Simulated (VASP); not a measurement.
# B3Ru (Fm-3m) in VASP: a series of runs

The runs below take B3Ru through single point, with PBE.

All numbers are computed with VASP 6.6.1; they aren't measurements. Logs are shortened: lines on timing, memory, paths and dates and some standing lists are left out, and cuts for length are marked.

## (1) The cell of the first run

The structure is cubic, space group Fm-3m (No. 225). The conventional cell has a = 5.108 Å, b = 5.108 Å, c = 5.108 Å, α = 90.00°, β = 90.00°, γ = 90.00°. Within 2.9 Å of B (site symmetry -43m) lie 10 B at 2.21 to 2.55 Å and 4 Ru at 2.21 Å. Within 2.9 Å of B (site symmetry m-3m) lie 8 B at 2.21 Å and 6 Ru at 2.55 Å. Within 2.9 Å of Ru (site symmetry m-3m) lie 14 B at 2.21 to 2.55 Å.

The cell was generated, and may not be a known phase.

## (2) Single point, PBE, collinear spin, ferromagnetic start

Input file INCAR:

```
SYSTEM = B3Ru
ALGO = Normal
EDIFF = 1E-6
ENCUT = 500
GGA = PE
GGA_COMPAT = .FALSE.
ISIF = 2
ISMEAR = 0
ISPIN = 2
LASPH = .TRUE.
LCHARG = .TRUE.
LELF = .TRUE.
LMAXMIX = 4
LORBIT = 11
LREAL = .FALSE.
LVHAR = .TRUE.
LWAVE = .FALSE.
MAGMOM = 0 0 0 1
NBANDS = 24
NELM = 200
PREC = Accurate
SIGMA = 0.1
```

Input file KPOINTS:

```
k-points
0
G
  6 6 6
  0 0 0
```

Input file POSCAR:

```
B3Ru
1.0
    0.0000000000      2.5539258118      2.5539258118
    2.5539258118      0.0000000000      2.5539258118
    2.5539258118      2.5539258118      0.0000000000
B Ru
3 1
Direct
    0.2500000000      0.2500000000      0.2500000000
    0.7500000000      0.7500000000      0.7500000000
    0.5000000000      0.5000000000      0.5000000000
    0.0000000000      0.0000000000      0.0000000000
```

Potentials or basis: VASP PAW PBE potentials, release 64 (B, Ru_pv).

Command:

```
$ cat potpaw_PBE.64/B/POTCAR potpaw_PBE.64/Ru_pv/POTCAR > POTCAR
$ mpirun -np 1 vasp_std > vasp.out
```

OUTCAR:

```text
SYSTEM = B3Ru
   EDIFF = 1E-6
   ENCUT = 500
   GGA = PE
   ISIF = 2
   ISMEAR = 0
   ISPIN = 2
   LASPH = .TRUE.
   LORBIT = 11
   LREAL = .FALSE.
   NELM = 200
   PREC = Accurate

 ion  position               nearest neighbor table
   1  0.250  0.250  0.250-   4 2.21   4 2.21   4 2.21   4 2.21
   2  0.750  0.750  0.750-   4 2.21   4 2.21   4 2.21   4 2.21
   3  0.500  0.500  0.500-   4 2.55   4 2.55   4 2.55   4 2.55   4 2.55   4 2.55
   4  0.000  0.000  0.000-   2 2.21   2 2.21   2 2.21   1 2.21   2 2.21   1 2.21   1 2.21   1 2.21
                             3 2.55   3 2.55   3 2.55   3 2.55   3 2.55   3 2.55

  LATTYP: Found a face centered cubic cell.
 ALAT       =     5.1078516236

  Lattice vectors:

 A1 = (   0.0000000000,   2.5539258118,   2.5539258118)
 A2 = (   2.5539258118,   0.0000000000,   2.5539258118)
 A3 = (   2.5539258118,   2.5539258118,   0.0000000000)

Analysis of symmetry for initial positions (statically):
=====================================================================
 Subroutine PRICEL returns:
 Original cell was already a primitive cell.

 Routine SETGRP: Setting up the symmetry group for a
 face centered cubic supercell.

 Subroutine GETGRP returns: Found 48 space group operations
 (whereof 48 operations were pure point group operations)
 out of a pool of 48 trial point group operations.

The static configuration has the point symmetry O_h .

Analysis of symmetry for dynamics (positions and initial velocities):
=====================================================================
 Subroutine PRICEL returns:
 Original cell was already a primitive cell.

 Routine SETGRP: Setting up the symmetry group for a
 face centered cubic supercell.

 Subroutine GETGRP returns: Found 48 space group operations
 (whereof 48 operations were pure point group operations)
 out of a pool of 48 trial point group operations.

The dynamic configuration has the point symmetry O_h .

Analysis of structural, dynamic, and magnetic symmetry:
=====================================================================
 Subroutine PRICEL returns:
 Original cell was already a primitive cell.

 Routine SETGRP: Setting up the symmetry group for a
 face centered cubic supercell.

 Subroutine GETGRP returns: Found 48 space group operations
 (whereof 48 operations were pure point group operations)
 out of a pool of 48 trial point group operations.

The overall configuration has the point symmetry O_h .

 Subroutine INISYM returns: Found 48 space group operations
 (whereof 48 operations are pure point group operations),
 and found     1 'primitive' translations

----------------------------------------------------------------------------------------

                                     Primitive cell

  volume of cell :      33.3162

  direct lattice vectors                    reciprocal lattice vectors
     0.000000000  2.553925812  2.553925812    -0.195777026  0.195777026  0.195777026
     2.553925812  0.000000000  2.553925812     0.195777026 -0.195777026  0.195777026
     2.553925812  2.553925812  0.000000000     0.195777026  0.195777026 -0.195777026

  length of vectors
     3.611796520  3.611796520  3.611796520     0.339095756  0.339095756  0.339095756

  position of ions in fractional coordinates (direct lattice)
     0.250000000  0.250000000  0.250000000
     0.750000000  0.750000000  0.750000000
     0.500000000  0.500000000  0.500000000
     0.000000000  0.000000000  0.000000000

  ion indices of the primitive-cell ions
   primitive index   ion index
                 1           1
                 2           2
                 3           3
                 4           4

----------------------------------------------------------------------------------------

 KPOINTS: k-points

Automatic generation of k-mesh.
 Grid dimensions read from file:
 generate k-points for:    6    6    6

 Generating k-lattice:

  Cartesian coordinates                     Fractional coordinates (reciprocal lattice)
    -0.032629504  0.032629504  0.032629504     0.166666667  0.000000000  0.000000000
     0.032629504 -0.032629504  0.032629504     0.000000000  0.166666667  0.000000000
     0.032629504  0.032629504 -0.032629504     0.000000000  0.000000000  0.166666667

  Length of vectors
     0.056515959  0.056515959  0.056515959

  Shift w.r.t. Gamma in fractional coordinates (k-lattice)
     0.000000000  0.000000000  0.000000000

 Subroutine IBZKPT returns following result:
 ===========================================

 Found     16 irreducible k-points:

 Following reciprocal coordinates:
            Coordinates               Weight
  0.000000  0.000000  0.000000      1.000000
  0.166667  0.000000  0.000000      8.000000
  0.333333  0.000000  0.000000      8.000000
  0.500000  0.000000  0.000000      4.000000
  0.166667  0.166667  0.000000      6.000000
  0.333333  0.166667  0.000000     24.000000
[... 8 lines left out ...]
 -0.333333  0.333333  0.166667     24.000000
 -0.333333  0.500000  0.166667     12.000000
   k-points           NKPTS =     16   k-points in BZ     NKDIM =     16   number of bands    NBANDS=     24
   number of dos      NEDOS =    301   number of ions     NIONS =      4
   total plane-waves  NPLWV =  21952
   dimension x,y,z NGX =    28 NGY =   28 NGZ =   28
   dimension x,y,z NGXF=    56 NGYF=   56 NGZF=   56
   ions per type =               3   1
   NGX,Y,Z   is equivalent  to a cutoff of  12.89, 12.89, 12.89 a.u.
   NGXF,Y,Z  is equivalent  to a cutoff of  25.78, 25.78, 25.78 a.u.
 SYSTEM =  B3Ru
   PREC   = accura    normal or accurate (medium, high low for compatibility)
   ISTART =      0    job   : 0-new  1-cont  2-samecut
   ICHARG =      2    charge: 1-file 2-atom 10-const
   ISPIN  =      2    spin polarized calculation?
   LNONCOLLINEAR =      F non collinear calculations
   LSORBIT =      F    spin-orbit coupling
   LASPH  =      T    aspherical Exc in radial PAW
   ENCUT  =  500.0 eV  36.75 Ry    6.06 a.u.   6.59  6.59  6.59*2*pi/ulx,y,z
   NELM   =    200;   NELMIN=  2; NELMDL= -5     # of ELM steps
   EDIFF  = 0.1E-05   stopping-criterion for ELM
   LREAL  =      F    real-space projection
   EDIFFG = 0.1E-04   stopping-criterion for IOM
   NSW    =      0    number of steps for IOM
   IBRION =     -1    ionic relax: 0-MD 1-quasi-New 2-CG
   NFREE  =      0    steps in history (QN), initial steepest desc. (CG)
   ISIF   =      2    stress and relaxation
   ISYM   =      2    0-nonsym 1-usesym 2-fastsym
   POTIM  = 0.5000    time-step for ionic-motion
   TEBEG  =    0.0;   TEEND  =   0.0 temperature during run
   PSTRESS=    0.0 pullay stress
   NELECT =      23.0000    total number of electrons
   NUPDOWN=      -1.0000    fix difference up-down
   EMIN   =  10.00;   EMAX   =-10.00  energy-range for DOS
   EFERMI =   0.00;   METHOD = LEGACY
   ISMEAR =     0;   SIGMA  =   0.10  broadening in eV -4-tet -1-fermi 0-gaus
   EFERMI_NEDOS =   21; number of points for ismear=-14 and -15
   IALGO  =     38    algorithm
   IMIX   =      4    mixing-type and parameters
     AMIX     =   0.40;   BMIX     =  1.00
     AMIX_MAG =   1.60;   BMIX_MAG =  1.00
  volume/ion in A,a.u.               =       8.33        56.21
  Fermi-wavevector in a.u.,A,eV,Ry     =   1.446880  2.734207 28.483274  2.093462
  Thomas-Fermi vector in A             =   2.564898
   LORBIT       =     11    0 simple, 1 ext, 2 COOP (PROOUT), +10 PAW based schemes
   GGA     = PE    functional components
   LHFCALC =     F    Hartree Fock is set to
   AEXX    =    0.0000 exact exchange contribution
   IVDW    =     0    specifies the selected vdW correction
   LEPSILON=     F    determine dielectric tensor
   LRPA    =     F    only Hartree local field effects (RPA)
 spin polarized calculation
 Gauss-broadening in eV      SIGMA  =   0.10
  energy-cutoff  :      500.00
  volume of cell :       33.32
 maximum number of plane-waves:       869
 NGX is ok and might be reduce to    28

 number of electron      23.0000000 magnetization       0.0149325

 number of electron      23.0000000 magnetization      -0.0008293

 Free energy of the ion-electron system (eV)
  ---------------------------------------------------
  ext. energy  EPLUGINS =         0.00000000
  ---------------------------------------------------
  free energy    TOTEN  =       -24.62542123 eV

  energy without entropy =      -24.61010887  energy(sigma->0) =      -24.61776505

 E-fermi :  10.6548     XC(G=0): -13.1875

 val. band max:       10.6461701801   @ k =  -0.3333   0.1667   0.0000
 cond. band min:      10.8992954163   @ k =   0.5000   0.1667   0.0000
 fundamental gap:      0.2531252362
 Fermi energy:        10.6548121723

 spin component 1

 k-point     1 :       0.0000    0.0000    0.0000
  band No.  band energies     occupation
      1     -32.4054      1.00000
      2     -32.4054      1.00000
      3     -32.4054      1.00000
      4      -4.0374      1.00000
      5       4.2228      1.00000
      6       4.2228      1.00000
[... 389 lines left out ...]
      6       1.8261      1.00000
[... 15 lines left out ...]
     22      24.4695      0.00000
     23      25.9523      0.00000
 Fermi energy:        10.6548121723

 spin component 2

 k-point     1 :       0.0000    0.0000    0.0000
  band No.  band energies     occupation
      1     -32.4055      1.00000
      2     -32.4055      1.00000
      3     -32.4055      1.00000
      4      -4.0378      1.00000
      5       4.2227      1.00000
      6       4.2227      1.00000
[... 389 lines left out ...]
      6       1.8257      1.00000
[... 15 lines left out ...]
     22      24.4692      0.00000
     23      25.9520      0.00000
 [bands above 23 left out]

------------------------ aborting loop because EDIFF is reached ----------------------------------------

  FORCE on cell =-STRESS in cart. coord.  units (eV):
  Direction    XX          YY          ZZ          XY          YZ          ZX
  --------------------------------------------------------------------------------------
  -------------------------------------------------------------------------------------
  Total        0.0042679      0.0042679      0.0042679      0.0000000      0.0000000     -0.0000000
  in kB        0.2052428      0.2052428      0.2052428      0.0000000      0.0000000     -0.0000000
  external PRESSURE =       0.2052428 kB  Pullay stress =       0.0000000 kB

 VOLUME and BASIS-vectors are now :
 -----------------------------------------------------------------------------
  energy-cutoff  :      500.00
  volume of cell :       33.32
      direct lattice vectors                 reciprocal lattice vectors
     0.000000000  2.553925812  2.553925812    -0.195777026  0.195777026  0.195777026
     2.553925812  0.000000000  2.553925812     0.195777026 -0.195777026  0.195777026
     2.553925812  2.553925812  0.000000000     0.195777026  0.195777026 -0.195777026

 POSITION                                       TOTAL-FORCE (eV/Angst)
 -----------------------------------------------------------------------------------
      1.27696      1.27696      1.27696         0.000000     -0.000000      0.000000
      3.83089      3.83089      3.83089         0.000000      0.000000     -0.000000
      2.55393      2.55393      2.55393        -0.000000      0.000000     -0.000000
      0.00000      0.00000      0.00000        -0.000000      0.000000     -0.000000
 -----------------------------------------------------------------------------------
    total drift:                               -0.000000     -0.000000      0.000000

  FREE ENERGIE OF THE ION-ELECTRON SYSTEM (eV)
  ---------------------------------------------------
  free  energy   TOTEN  =       -24.6254212306 eV

  energy  without entropy=      -24.6101088683  energy(sigma->0) =      -24.61776505

 total charge

# of ion       s       p       d       tot
------------------------------------------
    1        0.660   1.013   0.000   1.673
    2        0.660   1.013   0.000   1.673
    3        0.593   0.932   0.000   1.525
    4        0.409   6.362   6.289  13.060
--------------------------------------------------
tot          2.322   9.319   6.289  17.930

 magnetization (x)

# of ion       s       p       d       tot
------------------------------------------
    1       -0.000  -0.000   0.000  -0.000
    2       -0.000  -0.000   0.000  -0.000
    3       -0.000  -0.000   0.000  -0.000
    4       -0.000  -0.000  -0.000  -0.000
--------------------------------------------------
tot         -0.000  -0.000  -0.000  -0.000
```

It took 24 s on 1 thread of Intel Xeon 8259CL, shared host; peak memory 0.18 GiB.

Results:

* Free energy: -24.6254 eV
* Pressure: 0.0 GPa
* Net moment: 0.00 μB per cell
* Valence electrons inside the program's atomic spheres: B 1.67, 1.52 (each value once); Ru 13.06

Levels at points of the mesh, in eV from the Fermi level:
Spin up:
```tsv
k point	band 8	band 9	band 10	band 11	band 12	band 13	band 14	band 15	band 16	band 17
(0.00, 0.00, 0.00)	-2.75	-2.75	-1.24	-1.24	-1.24	-0.77	3.13	5.09	5.09	5.09
(0.50, 0.00, 0.00)	-2.60	-2.55	-2.55	-1.54	-0.53	-0.53	3.31	3.31	5.74	6.12
(0.50, 0.50, 0.00)	-5.69	-2.74	-2.74	-1.84	-1.46	2.10	4.64	5.81	6.95	6.95
```
Spin down:
```csv
k point,band 10,band 11,band 12,band 13,band 14,band 15
"(0.00, 0.00, 0.00)",-1.24,-1.24,-1.24,-0.77,3.13,5.09
"(0.50, 0.00, 0.00)",-2.55,-1.54,-0.53,-0.53,3.31,3.31
"(0.50, 0.50, 0.00)",-2.74,-1.84,-1.46,2.10,4.64,5.81
```

Caveat: an empty level that is flat over the whole mesh can mark a ghost state of the potentials, or a narrow d or f band.

## (3) Single point, PBE

Input file INCAR:

```
SYSTEM = B3Ru
PREC = Accurate ; ENCUT = 500
EDIFF = 1E-6 ; ISMEAR = 0
SIGMA = 0.1 ; LREAL = .False.
LASPH = .True. ; NELM = 120
ALGO = Normal ; ISIF = 2
LWAVE = .False. ; LCHARG = .False.
GGA = PE ; NBANDS = 20
GGA_COMPAT = .False.
```

Input file KPOINTS:

```
Automatic mesh
0
Gamma
  16 16 16
  0 0 0
```

Input file POSCAR:

```
B3Ru
1.0
    0.0000000000      2.5525068156      2.5525068156
    2.5525068156      0.0000000000      2.5525068156
    2.5525068156      2.5525068156      0.0000000000
B Ru
3 1
Direct
    0.2500000000      0.2500000000      0.2500000000
    0.7500000000      0.7500000000      0.7500000000
    0.5000000000      0.5000000000      0.5000000000
    0.0000000000      0.0000000000      0.0000000000
```

Potentials or basis: VASP PAW PBE potentials, release 64 (B, Ru_pv).

Command:

```
$ cat potpaw_PBE.64/B/POTCAR potpaw_PBE.64/Ru_pv/POTCAR > POTCAR
$ mpirun -np 1 vasp_std > vasp.out
```

It took 71 s on 1 thread of Intel Xeon 8259CL, shared host; peak memory 0.22 GiB.

The run converged. Its results:

* Free energy: -24.6676 eV
* Pressure: 0.0 GPa
* Band gap on the k mesh: zero (an odd number of electrons rules out a gap without spin polarisation)

Levels at points of the mesh, in eV from the Fermi level:
| k point | band 10 | band 11 | band 12 | band 13 | band 14 | band 15 |
| --- | --- | --- | --- | --- | --- | --- |
| (0.00, 0.00, 0.00) | -1.29 | -1.29 | -1.29 | -0.79 | 3.09 | 5.07 |
| (0.50, 0.00, 0.00) | -2.61 | -1.57 | -0.56 | -0.56 | 3.26 | 3.26 |
| (0.50, 0.50, 0.00) | -2.80 | -1.91 | -1.50 | 2.05 | 4.60 | 5.79 |

Caveat: an odd number of electrons without spin polarisation forces a metal; a magnetic or distorted state may lie lower.

The gap in the log of VASP goes by the Fermi energy; the results here count the filled bands.